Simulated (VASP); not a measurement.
Wanted: the native input for a VASP 6.6.1 run.

```yaml
Task: relaxation of cell and atoms
Functional: PBE
Potentials_or_basis: VASP PAW PBE potentials, release 64 (Ho_3, O), 4f in core
Cutoff: 600 eV
k_mesh: 5 × 5 × 5
Occupations: gaussian, width 0.2 eV
Spin: no spin polarisation
Dipole_correction: no
Further_INCAR_settings: ALGO = Normal; EDIFF = 1e-07; IBRION = 2; EDIFFG = -0.08; NSW = 36; ISIF = 3
```

The structure of Ho2O lies in POSCAR:

```
Ho2O
1.0
    0.0000000000      3.1991150500      3.1991150500
    3.1991150500      0.0000000000      3.1991150500
    3.1991150500      3.1991150500      0.0000000000
Ho O
2 1
Direct
    0.2500000000      0.2500000000      0.2500000000
    0.5000000000      0.5000000000      0.5000000000
    0.7500000000      0.7500000000      0.7500000000
```

The cell was generated, and may not be a known phase.

The input as run:

INCAR

```
SYSTEM = Ho2O
  PREC = Accurate
  ENCUT = 600
  EDIFF = 1E-7
  ISMEAR = 0
  SIGMA = 0.2
  LREAL = .FALSE.
  LASPH = .TRUE.
  NELM = 200
  ALGO = Normal
  ISIF = 3
  LWAVE = .FALSE.
  LCHARG = .FALSE.
  GGA = PE
  IBRION = 2
  NSW = 36
  EDIFFG = -0.08
  GGA_COMPAT = .FALSE.
  NELMIN = 4
  LMAXMIX = 6
```

KPOINTS

```
Automatic mesh
0
G
  5 5 5
  0 0 0
```

Potentials or basis: VASP PAW PBE potentials, release 64 (Ho_3, O), 4f in core.

Run with:

```sh
$ cat potpaw_PBE.64/Ho_3/POTCAR potpaw_PBE.64/O/POTCAR > POTCAR
$ mpirun -np 1 vasp_std > vasp.out
```

It gave:

- Pressure after relaxing: -0.1 GPa
- Band gap on the k mesh: zero (bands 12 and 13 overlap by 0.88 eV)

Caveat: the relaxation stopped at its first step, so nothing moved; spin-orbit coupling is left out, which moves the levels of the heavy elements; the 4f electrons are frozen in the core, so they carry no moment and show no levels; the run has no spin polarisation.

It took 39 s on 1 thread of Intel Xeon 8259CL, with other jobs on the host, peak memory 0.21 GiB.
